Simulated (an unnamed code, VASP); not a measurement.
**Two plane-wave programs on RbLaSn**

The input INCAR:

```
SYSTEM = RbLaSn
PREC     = Accurate       ! precision mode
ENCUT    = 600            ! plane-wave cutoff, eV
EDIFF    = 1E-7           ! SCF threshold, eV
ISMEAR   = 0              ! smearing method
SIGMA    = 0.01           ! smearing width, eV
LREAL    = .FALSE.        ! projectors in reciprocal space
LASPH    = .TRUE.         ! aspherical terms in the spheres
NELM     = 60             ! most SCF steps
ALGO     = Normal         ! electronic algorithm
ISIF     = 3              ! what is computed and relaxed
LWAVE    = .FALSE.        ! write WAVECAR
LCHARG   = .FALSE.        ! write CHGCAR
GGA      = PE             ! functional
IBRION   = 2              ! ionic algorithm
NSW      = 100            ! ionic steps
EDIFFG   = -0.01          ! ionic threshold
```

File KPOINTS:

```
Automatic mesh
0
G
  6 6 8
  0 0 0
```

File POSCAR:

```
RbLaSn
1.0
    5.6804613672      0.0000000000      0.0000000000
   -2.8402306836      4.9194238492      0.0000000000
    0.0000000000      0.0000000000      4.5189461820
Rb La Sn
1 1 1
Direct
    0.0000000000      0.0000000000      0.0000000000
    0.3333333333      0.6666666667      0.5000000000
    0.6666666667      0.3333333333      0.5000000000
```

Input for the unnamed code:

```yaml
crystal:
  lattice:
    - [5.6804613672, 0.0, 0.0]
    - [-2.8402306836, 4.9194238492, 0.0]
    - [0.0, 0.0, 4.518946182]
  atoms:
    - { symbol: Rb, position: [0.0, 0.0, 0.0] }
    - { symbol: La, position: [0.3333333333, 0.6666666667, 0.5] }
    - { symbol: Sn, position: [0.6666666667, 0.3333333333, 0.5] }
basis:
  ecutwfc: 420
kpoints:
  mp_grid: { grid: [6, 6, 8] }
hamiltonian:
  xc: pbe
scf:
  occupations: { method: gaussian, width: 0.01 }
output:
  forces: true
  stress: true
  eigenvalues: true
  write_density: true
  write_potential: true
  elf: true
  volumetric_format: npy
relax:
  adjacent_minimum: "off"
  f_tol: 0.01
  max_steps: 80
  cell: { stress_tol: 0.05 }
```

Change from the starting cell: species swapped into the DyCuSi type (P-6m2, No. 187).

Alike in both runs: task relaxation of cell and atoms; functional PBE; k mesh 6 × 6 × 8; occupations gaussian, width 0.01 eV; no spin polarisation.

```csv
,VASP,unnamed code
version,VASP 6.6.1,unnamed code
potentials or method,"VASP PAW PBE potentials, release 64 (Rb_sv, La, Sn_d)","scalar-relativistic, plane waves, PAW"
plane-wave cutoff (eV),600,420
valence electrons in the cell,34,34
```

```csv
,VASP,unnamed code,unnamed code less VASP
"gap on the k mesh at the Fermi level, each at its own relaxed structure (eV)",0.25,0.24,-0.006
relaxed volume (Å³/atom),40.40,40.35,-0.052
relaxed length of the cell vector where the two differ most in proportion (Å),4.234,4.226,-0.0079
```

Neither program's run includes spin-orbit coupling.

Cost of the runs:

- unnamed code: 64 s of wall time on 1 thread of an Arm Neoverse V2, started by `dft run input.yaml --threads 1 --pin off --max-ram 2048MiB --backend cpu --events-out ev --progress --plain --runs-dir out`.

Each run was timed once on a host shared with other jobs, which can slow it. The unnamed code's time covers its whole relaxation, of 6 steps. The unnamed code was a development build.
